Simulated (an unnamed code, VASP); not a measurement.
# One calculation of Ca4As, two programs

File INCAR:

```
SYSTEM = Ca4As
PREC     = Accurate       ! precision mode
ENCUT    = 600            ! plane-wave cutoff, eV
EDIFF    = 1E-6           ! SCF threshold, eV
ISMEAR   = 0              ! smearing method
SIGMA    = 0.1            ! smearing width, eV
LREAL    = .FALSE.        ! projectors in reciprocal space
LASPH    = .TRUE.         ! aspherical terms in the spheres
NELM     = 80             ! most SCF steps
ALGO     = Fast           ! electronic algorithm
ISIF     = 3              ! what is computed and relaxed
LWAVE    = .FALSE.        ! write WAVECAR
LCHARG   = .FALSE.        ! write CHGCAR
GGA      = PE             ! functional
IBRION   = 2              ! ionic algorithm
NSW      = 100            ! ionic steps
EDIFFG   = -0.01          ! ionic threshold
```

KPOINTS

```
Automatic mesh
0
G
  6 6 6
  0 0 0
```

File POSCAR:

```
Ca4As
1.0
    5.9583931359      0.0000000000      0.0000000000
    0.0000000000      5.9583931359      0.0000000000
    0.0000000000      0.0000000000      5.9583931359
Ca As
4 1
Direct
    0.2683886797      0.2683886797      0.2683886797
    0.7316113203      0.7316113203      0.2683886797
    0.7316113203      0.2683886797      0.7316113203
    0.2683886797      0.7316113203      0.7316113203
    0.0000000000      0.0000000000      0.0000000000
```

Input for the unnamed code:

```yaml
crystal:
  lattice:
    - [5.9583931359, 0.0, 0.0]
    - [0.0, 5.9583931359, 0.0]
    - [0.0, 0.0, 5.9583931359]
  atoms:
    - { symbol: Ca, position: [0.2683886797, 0.2683886797, 0.2683886797] }
    - { symbol: Ca, position: [0.7316113203, 0.7316113203, 0.2683886797] }
    - { symbol: Ca, position: [0.7316113203, 0.2683886797, 0.7316113203] }
    - { symbol: Ca, position: [0.2683886797, 0.7316113203, 0.7316113203] }
    - { symbol: As, position: [0.0, 0.0, 0.0] }
basis:
  ecutwfc: 420
kpoints:
  mp_grid: { grid: [6, 6, 6] }
hamiltonian:
  xc: pbe
scf:
  occupations: { method: gaussian, width: 0.1 }
output:
  forces: true
  stress: true
  eigenvalues: true
relax:
  adjacent_minimum: "off"
  f_tol: 0.01
  max_steps: 80
  cell: { stress_tol: 0.05 }
```

Change from the starting cell: ordered vacancies on the anion sites of cuprite (P-43m, No. 215).

Alike in both runs: task relaxation of cell and atoms; functional PBE; k mesh 6 × 6 × 6; occupations gaussian, width 0.1 eV; no spin polarisation.

|  | VASP | unnamed code |
| --- | --- | --- |
| version | VASP 6.6.1 | unnamed code |
| potentials or method | VASP PAW PBE potentials, release 64 (Ca_sv, As) | scalar-relativistic, plane waves, PAW |
| plane-wave cutoff (eV) | 600 | 420 |
| valence electrons in the cell | 45 | 55 |

VASP gave:

| Property | Result |
| --- | --- |
| gap on the k mesh at the Fermi level, each at its own relaxed structure (eV) | none |
| relaxed volume (Å³/atom) | 42.41 |
| relaxed length of the cell vector where the two differ most in proportion (Å) | 5.963 |

Question: Which values does the unnamed code return?

Answer: gap on the k mesh at the Fermi level, each at its own relaxed structure (eV): none; relaxed volume (Å³/atom): 42.31; relaxed length of the cell vector where the two differ most in proportion (Å): 5.958.

A gap of «none» marks a metal or a gap that the smearing closes. VASP's potentials hold 45 valence electrons a cell and the unnamed code's 55, so a difference there can come from the potentials and not from the codes.

Time and hardware:

- unnamed code: 32 s of wall time on 1 thread of an Arm Neoverse V1, started by `dft run input.yaml --threads 1 --pin off --max-ram 2048MiB --backend cpu --events-out ev --progress --plain --runs-dir out`.

Each run was timed once on a shared host, so it is rough. The unnamed code's time covers its whole relaxation, of 2 steps. The unnamed code was a development build.
